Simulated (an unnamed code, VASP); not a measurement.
One calculation of KNbO3, two programs

The input INCAR:

```
SYSTEM = KNbO3
  PREC = Accurate
  ENCUT = 600
  EDIFF = 1E-6
  ISMEAR = 0
  SIGMA = 0.01
  LREAL = .False.
  LASPH = .True.
  NELM = 200
  ALGO = Normal
  ISIF = 2
  LWAVE = .False.
  LCHARG = .True.
  LMAXMIX = 4
  LDAU = .True.
  LDAUTYPE = 2
  LDAUL = -1 2 -1
  LDAUU = 0 4 0
  LDAUJ = 0 0 0
  LDAUPRINT = 1
  GGA = LIBXC
  LIBXC1 = GGA_X_PBE_R
  LIBXC2 = GGA_C_LYP
  LELF = .True.
  LVHAR = .True.
  NBANDS = 28
  GGA_COMPAT = .False.
```

Contents of KPOINTS:

```
Automatic mesh
0
Gamma
  3 3 3
  0 0 0
```

POSCAR

```
KNbO3
1.0
    3.9960000000      0.0000000000      0.0000000000
    0.0000000000      3.9960000000      0.0000000000
    0.0000000000      0.0000000000      4.0630000000
K Nb O
1 1 3
Direct
    0.0000000000      0.0000000000      0.0180000000
    0.5000000000      0.5000000000      0.5000000000
    0.5000000000      0.5000000000      0.0440000000
    0.5000000000      0.0000000000      0.5400000000
    0.0000000000      0.5000000000      0.5400000000
```

Input for the unnamed code:

```yaml
crystal:
  lattice:
    a: 3.996
    b: 3.996
    c: 4.063
    alpha: 90.0
    beta: 90.0
    gamma: 90.0
  space_group: 99
  setting:
    hermann_mauguin: P4mm
  atoms:
    - { symbol: K, position: [0.0, 0.0, 0.018] }
    - { symbol: Nb, position: [0.5, 0.5, 0.5] }
    - { symbol: O, position: [0.5, 0.5, 0.044] }
    - { symbol: O, position: [0.5, 0.0, 0.54] }
kpoints:
  mp_grid:
    grid: [3, 3, 3]
    shift: [0.0, 0.0, 0.0]
hamiltonian:
  xc:
    exchange: revpbe
    correlation: lyp
  hubbard:
    - { species: Nb, l: d, u_eff: 4.0 }
scf:
  max_iter: 60
  occupations:
    method: fixed
output:
  eigenvalues: true
```

Alike in both runs: task single point; functional revpbe exchange, lyp correlation; k mesh 3 × 3 × 3; no spin polarisation; Hubbard terms Nb d U = 4.0 eV.

|  | VASP | unnamed code |
| --- | --- | --- |
| version | VASP 6.6.1 | unnamed code |
| potentials or method | VASP PAW PBE potentials, release 64 (K_sv, Nb_sv, O), cutoff 600 eV | plane waves, PAW |
| occupations | gaussian, width 0.01 eV | fixed |
| valence electrons in the cell | 40 | 40 |

The unnamed code gave:

* gap on the k mesh at the Fermi level (eV): 2.46

What did VASP give for the same quantities?

gap on the k mesh at the Fermi level (eV): 2.49.

VASP's potentials were made for PBE, not for revpbe exchange, lyp correlation. The programs project onto different local orbitals, so the same U acts differently, and such runs can settle in different states.

The k mesh is coarse, so the values compare programs but aren't converged.

Cost of the runs:

|  | unnamed code | VASP |
| --- | --- | --- |
| wall time | 1.1 s | not given |
| run on | 1 thread | 1 core |
| processor | Intel Xeon at 2.3 GHz | Intel Xeon 8259CL |
| launch command | not recorded | `mpirun -np 1 vasp_std > vasp.out` |

Each run was timed once on a shared host, so it is rough. A run may also have computed things that aren't shown. The unnamed code was a development build. These times show the scale of the cost.
